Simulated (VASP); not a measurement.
# Al4Ru3 (Pm-3m) in VASP: single point with PBE

Aim: the single point of Al4Ru3 with PBE.

All numbers are computed with VASP 6.6.1; they aren't measurements. Logs are shortened: lines on timing, memory, paths and dates and some standing lists are left out, and cuts for length are marked.

### Step 1. The cell of the first run

Symmetry: Pm-3m, No. 221, cubic system. Conventional cell: a = 4.949 Å, b = 4.949 Å, c = 4.949 Å, α = 90.00°, β = 90.00°, γ = 90.00°. Within 3.3 Å of Al (site symmetry 4/mmm) lie 2 Al at 2.47 Å and 4 Ru at 2.47 Å. Within 3.3 Å of Al (site symmetry m-3m) lie 6 Al at 2.47 Å. Within 3.3 Å of Ru (site symmetry 4/mmm) lie 4 Al at 2.47 Å.

The cell was generated, and may not be a known phase.

### Step 2. Single point, PBE

INCAR reads:

```
SYSTEM = Al4Ru3
  PREC = Accurate
  ENCUT = 500
  EDIFF = 1E-6
  ISMEAR = 0
  SIGMA = 0.2
  LREAL = .False.
  LASPH = .True.
  NELM = 120
  ALGO = Normal
  ISIF = 2
  LWAVE = .False.
  LCHARG = .False.
  GGA = PE
  NBANDS = 36
  GGA_COMPAT = .False.
```

KPOINTS reads:

```
regular mesh
0
Gamma
  4 4 4
  0 0 0
```

POSCAR reads:

```
Al4Ru3
1.0
    4.9487031438      0.0000000000      0.0000000000
    0.0000000000      4.9487031438      0.0000000000
    0.0000000000      0.0000000000      4.9487031438
Al Ru
4 3
Direct
    0.0000000000      0.5000000000      0.5000000000
    0.5000000000      0.0000000000      0.5000000000
    0.5000000000      0.5000000000      0.0000000000
    0.5000000000      0.5000000000      0.5000000000
    0.5000000000      0.0000000000      0.0000000000
    0.0000000000      0.5000000000      0.0000000000
    0.0000000000      0.0000000000      0.5000000000
```

Potentials or basis: VASP PAW PBE potentials, release 64 (Al, Ru_pv).

Command:

```sh
cat potpaw_PBE.64/Al/POTCAR potpaw_PBE.64/Ru_pv/POTCAR > POTCAR
mpirun -np 1 vasp_std > vasp.out
```

OUTCAR:

```text
SYSTEM = Al4Ru3
   PREC = Accurate
   ENCUT = 500
   EDIFF = 1E-6
   ISMEAR = 0
   LREAL = .False.
   LASPH = .True.
   NELM = 120
   ISIF = 2
   GGA = PE

 ion  position               nearest neighbor table
   1  0.000  0.500  0.500-   4 2.47   6 2.47   7 2.47   6 2.47   7 2.47   4 2.47
   2  0.500  0.000  0.500-   4 2.47   5 2.47   7 2.47   5 2.47   4 2.47   7 2.47
   3  0.500  0.500  0.000-   4 2.47   5 2.47   6 2.47   4 2.47   5 2.47   6 2.47
   4  0.500  0.500  0.500-   1 2.47   2 2.47   3 2.47   3 2.47   2 2.47   1 2.47
   5  0.500  0.000  0.000-   2 2.47   3 2.47   2 2.47   3 2.47
   6  0.000  0.500  0.000-   1 2.47   3 2.47   1 2.47   3 2.47
   7  0.000  0.000  0.500-   1 2.47   2 2.47   1 2.47   2 2.47

  LATTYP: Found a simple cubic cell.
 ALAT       =     4.9487031438

  Lattice vectors:

 A1 = (   4.9487031438,   0.0000000000,   0.0000000000)
 A2 = (   0.0000000000,   4.9487031438,   0.0000000000)
 A3 = (   0.0000000000,   0.0000000000,   4.9487031438)

Analysis of symmetry for initial positions (statically):
=====================================================================
 Subroutine PRICEL returns:
 Original cell was already a primitive cell.

 Routine SETGRP: Setting up the symmetry group for a
 simple cubic supercell.

 Subroutine GETGRP returns: Found 48 space group operations
 (whereof 48 operations were pure point group operations)
 out of a pool of 48 trial point group operations.

The static configuration has the point symmetry O_h .

Analysis of symmetry for dynamics (positions and initial velocities):
=====================================================================
 Subroutine PRICEL returns:
 Original cell was already a primitive cell.

 Routine SETGRP: Setting up the symmetry group for a
 simple cubic supercell.

 Subroutine GETGRP returns: Found 48 space group operations
 (whereof 48 operations were pure point group operations)
 out of a pool of 48 trial point group operations.

The dynamic configuration has the point symmetry O_h .

 Subroutine INISYM returns: Found 48 space group operations
 (whereof 48 operations are pure point group operations),
 and found     1 'primitive' translations

----------------------------------------------------------------------------------------

                                     Primitive cell

  volume of cell :     121.1921

  direct lattice vectors                    reciprocal lattice vectors
     4.948703144  0.000000000  0.000000000     0.202073143  0.000000000  0.000000000
     0.000000000  4.948703144  0.000000000     0.000000000  0.202073143  0.000000000
     0.000000000  0.000000000  4.948703144     0.000000000  0.000000000  0.202073143

  length of vectors
     4.948703144  4.948703144  4.948703144     0.202073143  0.202073143  0.202073143

  position of ions in fractional coordinates (direct lattice)
     0.000000000  0.500000000  0.500000000
     0.500000000  0.000000000  0.500000000
     0.500000000  0.500000000  0.000000000
     0.500000000  0.500000000  0.500000000
     0.500000000  0.000000000  0.000000000
     0.000000000  0.500000000  0.000000000
     0.000000000  0.000000000  0.500000000

  ion indices of the primitive-cell ions
   primitive index   ion index
                 1           1
                 2           2
                 3           3
                 4           4
                 5           5
                 6           6
                 7           7

----------------------------------------------------------------------------------------

 KPOINTS: regular mesh

Automatic generation of k-mesh.
 Grid dimensions read from file:
 generate k-points for:    4    4    4

 Generating k-lattice:

  Cartesian coordinates                     Fractional coordinates (reciprocal lattice)
     0.050518286  0.000000000  0.000000000     0.250000000  0.000000000  0.000000000
     0.000000000  0.050518286  0.000000000     0.000000000  0.250000000  0.000000000
     0.000000000  0.000000000  0.050518286     0.000000000  0.000000000  0.250000000

  Length of vectors
     0.050518286  0.050518286  0.050518286

  Shift w.r.t. Gamma in fractional coordinates (k-lattice)
     0.000000000  0.000000000  0.000000000

 Subroutine IBZKPT returns following result:
 ===========================================

 Found     10 irreducible k-points:

 Following reciprocal coordinates:
            Coordinates               Weight
  0.000000  0.000000  0.000000      1.000000
  0.250000  0.000000  0.000000      6.000000
  0.500000  0.000000  0.000000      3.000000
  0.250000  0.250000  0.000000     12.000000
  0.500000  0.250000  0.000000     12.000000
  0.500000  0.500000  0.000000      3.000000
  0.250000  0.250000  0.250000      8.000000
  0.500000  0.250000  0.250000     12.000000
  0.500000  0.500000  0.250000      6.000000
  0.500000  0.500000  0.500000      1.000000
   k-points           NKPTS =     10   k-points in BZ     NKDIM =     10   number of bands    NBANDS=     36
   number of dos      NEDOS =    301   number of ions     NIONS =      7
   total plane-waves  NPLWV =  46656
   dimension x,y,z NGX =    36 NGY =   36 NGZ =   36
   dimension x,y,z NGXF=    72 NGYF=   72 NGZF=   72
   ions per type =               4   3
   NGX,Y,Z   is equivalent  to a cutoff of  12.09, 12.09, 12.09 a.u.
   NGXF,Y,Z  is equivalent  to a cutoff of  24.19, 24.19, 24.19 a.u.
 SYSTEM =  Al4Ru3
   PREC   = accura    normal or accurate (medium, high low for compatibility)
   ISTART =      0    job   : 0-new  1-cont  2-samecut
   ICHARG =      2    charge: 1-file 2-atom 10-const
   ISPIN  =      1    spin polarized calculation?
   LNONCOLLINEAR =      F non collinear calculations
   LSORBIT =      F    spin-orbit coupling
   LASPH  =      T    aspherical Exc in radial PAW
   ENCUT  =  500.0 eV  36.75 Ry    6.06 a.u.   9.02  9.02  9.02*2*pi/ulx,y,z
   NELM   =    120;   NELMIN=  2; NELMDL= -5     # of ELM steps
   EDIFF  = 0.1E-05   stopping-criterion for ELM
   LREAL  =      F    real-space projection
   EDIFFG = 0.1E-04   stopping-criterion for IOM
   NSW    =      0    number of steps for IOM
   IBRION =     -1    ionic relax: 0-MD 1-quasi-New 2-CG
   NFREE  =      0    steps in history (QN), initial steepest desc. (CG)
   ISIF   =      2    stress and relaxation
   ISYM   =      2    0-nonsym 1-usesym 2-fastsym
   POTIM  = 0.5000    time-step for ionic-motion
   TEBEG  =    0.0;   TEEND  =   0.0 temperature during run
   PSTRESS=    0.0 pullay stress
   NELECT =      54.0000    total number of electrons
   NUPDOWN=      -1.0000    fix difference up-down
   EMIN   =  10.00;   EMAX   =-10.00  energy-range for DOS
   EFERMI =   0.00;   METHOD = LEGACY
   ISMEAR =     0;   SIGMA  =   0.20  broadening in eV -4-tet -1-fermi 0-gaus
   EFERMI_NEDOS =   21; number of points for ismear=-14 and -15
   IALGO  =     38    algorithm
   IMIX   =      4    mixing-type and parameters
     AMIX     =   0.40;   BMIX     =  1.00
     AMIX_MAG =   1.60;   BMIX_MAG =  1.00
  volume/ion in A,a.u.               =      17.31       116.83
  Fermi-wavevector in a.u.,A,eV,Ry     =   1.250397  2.362908 21.272618  1.563493
  Thomas-Fermi vector in A             =   2.384393
   LORBIT       =      0    0 simple, 1 ext, 2 COOP (PROOUT), +10 PAW based schemes
   GGA     = PE    functional components
   LHFCALC =     F    Hartree Fock is set to
   AEXX    =    0.0000 exact exchange contribution
   IVDW    =     0    specifies the selected vdW correction
   LEPSILON=     F    determine dielectric tensor
   LRPA    =     F    only Hartree local field effects (RPA)
 non-spin polarized calculation
 Gauss-broadening in eV      SIGMA  =   0.20
  energy-cutoff  :      500.00
  volume of cell :      121.19
 maximum number of plane-waves:      3112
   NGX = 19   NGY = 19   NGZ = 19

 number of electron      53.9999991 magnetization

 Free energy of the ion-electron system (eV)
  ---------------------------------------------------
  ext. energy  EPLUGINS =         0.00000000
  ---------------------------------------------------
  free energy    TOTEN  =       -37.04098820 eV

  energy without entropy =      -36.81258315  energy(sigma->0) =      -36.92678567

 E-fermi :   7.4306     XC(G=0): -10.9783

 val. band max:        7.4213793077   @ k =   0.2500   0.2500   0.0000
 cond. band min:       7.4636078613   @ k =   0.2500   0.0000   0.0000
 fundamental gap:      0.0422285536
 Fermi energy:         7.4305839641

 k-point     1 :       0.0000    0.0000    0.0000
  band No.  band energies     occupation
      1     -34.4959      2.00000
      2     -34.4959      2.00000
      3     -34.4959      2.00000
      4     -34.4876      2.00000
      5     -34.4876      2.00000
      6     -34.4876      2.00000
[... 28 lines left out ...]
     35      10.3201      0.00000
     36      10.3201      0.00000

 k-point     2 :       0.2500    0.0000    0.0000
  band No.  band energies     occupation
      1     -34.4954      2.00000
      2     -34.4944      2.00000
      3     -34.4944      2.00000
      4     -34.4885      2.00000
      5     -34.4885      2.00000
      6     -34.4885      2.00000
[... 28 lines left out ...]
     35      11.0214      0.00000
     36      11.0215      0.00000

 k-point     3 :       0.5000    0.0000    0.0000
  band No.  band energies     occupation
      1     -34.4948      2.00000
      2     -34.4918      2.00000
      3     -34.4918      2.00000
      4     -34.4904      2.00000
      5     -34.4904      2.00000
      6     -34.4893      2.00000
[... 28 lines left out ...]
     35      11.8618      0.00000
     36      11.8624      0.00000

 k-point     4 :       0.2500    0.2500    0.0000
  band No.  band energies     occupation
      1     -34.5018      2.00000
      2     -34.4932      2.00000
      3     -34.4925      2.00000
      4     -34.4914      2.00000
      5     -34.4890      2.00000
      6     -34.4814      2.00000
[... 28 lines left out ...]
     35      10.7467      0.00000
     36      10.8427      0.00000

 k-point     5 :       0.5000    0.2500    0.0000
  band No.  band energies     occupation
      1     -34.5054      2.00000
      2     -34.4920      2.00000
      3     -34.4919      2.00000
      4     -34.4911      2.00000
      5     -34.4904      2.00000
      6     -34.4778      2.00000
[... 28 lines left out ...]
     35      11.1079      0.00000
     36      12.1744      0.00000

 k-point     6 :       0.5000    0.5000    0.0000
  band No.  band energies     occupation
      1     -34.5113      2.00000
      2     -34.4920      2.00000
      3     -34.4920      2.00000
      4     -34.4904      2.00000
      5     -34.4904      2.00000
      6     -34.4727      2.00000
[... 28 lines left out ...]
     35      10.8502      0.00000
     36      12.8051      0.00000

 k-point     7 :       0.2500    0.2500    0.2500
  band No.  band energies     occupation
      1     -34.5030      2.00000
      2     -34.5004      2.00000
      3     -34.5004      2.00000
      4     -34.4827      2.00000
      5     -34.4827      2.00000
      6     -34.4802      2.00000
[... 28 lines left out ...]
     35      12.5878      0.00000
     36      12.9175      0.00000

 k-point     8 :       0.5000    0.2500    0.2500
  band No.  band energies     occupation
      1     -34.5060      2.00000
      2     -34.5045      2.00000
      3     -34.5012      2.00000
      4     -34.4819      2.00000
      5     -34.4786      2.00000
      6     -34.4773      2.00000
[... 28 lines left out ...]
     35      12.0629      0.00000
     36      12.4039      0.00000

 k-point     9 :       0.5000    0.5000    0.2500
  band No.  band energies     occupation
      1     -34.5113      2.00000
      2     -34.5052      2.00000
      3     -34.5052      2.00000
      4     -34.4780      2.00000
      5     -34.4780      2.00000
      6     -34.4727      2.00000
[... 28 lines left out ...]
     35      12.1851      0.00000
     36      12.1851      0.00000

 k-point    10 :       0.5000    0.5000    0.5000
  band No.  band energies     occupation
      1     -34.5112      2.00000
      2     -34.5112      2.00000
      3     -34.5112      2.00000
      4     -34.4727      2.00000
      5     -34.4727      2.00000
      6     -34.4727      2.00000
[... 28 lines left out ...]
     35      12.5004      0.00000
     36      12.5004      0.00000

------------------------ aborting loop because EDIFF is reached ----------------------------------------

  FORCE on cell =-STRESS in cart. coord.  units (eV):
  Direction    XX          YY          ZZ          XY          YZ          ZX
  --------------------------------------------------------------------------------------
  -------------------------------------------------------------------------------------
  Total        0.1203204      0.1203204      0.1203204     -0.0000000     -0.0000000      0.0000000
  in kB        1.5906533      1.5906533      1.5906533     -0.0000000     -0.0000000      0.0000000
  external PRESSURE =       1.5906533 kB  Pullay stress =       0.0000000 kB

 VOLUME and BASIS-vectors are now :
 -----------------------------------------------------------------------------
  energy-cutoff  :      500.00
  volume of cell :      121.19
      direct lattice vectors                 reciprocal lattice vectors
     4.948703144  0.000000000  0.000000000     0.202073143  0.000000000  0.000000000
     0.000000000  4.948703144  0.000000000     0.000000000  0.202073143  0.000000000
     0.000000000  0.000000000  4.948703144     0.000000000  0.000000000  0.202073143

 POSITION                                       TOTAL-FORCE (eV/Angst)
 -----------------------------------------------------------------------------------
      0.00000      2.47435      2.47435         0.000000      0.000000      0.000000
      2.47435      0.00000      2.47435         0.000000      0.000000      0.000000
      2.47435      2.47435      0.00000         0.000000      0.000000      0.000000
      2.47435      2.47435      2.47435         0.000000      0.000000      0.000000
      2.47435      0.00000      0.00000         0.000000      0.000000      0.000000
      0.00000      2.47435      0.00000         0.000000      0.000000      0.000000
      0.00000      0.00000      2.47435         0.000000      0.000000      0.000000
 -----------------------------------------------------------------------------------
    total drift:                                0.000000     -0.000000     -0.000000

  FREE ENERGIE OF THE ION-ELECTRON SYSTEM (eV)
  ---------------------------------------------------
  free  energy   TOTEN  =       -37.0409882019 eV

  energy  without entropy=      -36.8125831471  energy(sigma->0) =      -36.92678567
```

Wall time 26 s (1 thread of Intel Xeon 8481C, shared host); peak memory 0.22 GiB.

What came out:

```yaml
Free_energy: -37.0410 eV
Pressure: 0.2 GPa
Band_gap_on_the_k_mesh: zero (bands 27 and 28 overlap by 0.44 eV)
```

Levels at points of the mesh, in eV from the Fermi level:
```
           k point  band 24  band 25  band 26  band 27  band 28  band 29  band 30  band 31
(0.00, 0.00, 0.00)    -0.83    -0.81    -0.81     0.37     0.37     0.37     2.17     2.17
(0.50, 0.00, 0.00)    -1.08    -0.78    -0.25     0.38     0.53     0.53     0.75     0.75
(0.50, 0.50, 0.00)    -0.98    -0.88    -0.53     0.05     0.23     0.23     1.61     2.12
(0.50, 0.50, 0.50)    -1.13    -0.32    -0.03    -0.03    -0.03     0.22     1.61     1.61
```

The gap in the log of VASP goes by the Fermi energy; the results here count the filled bands.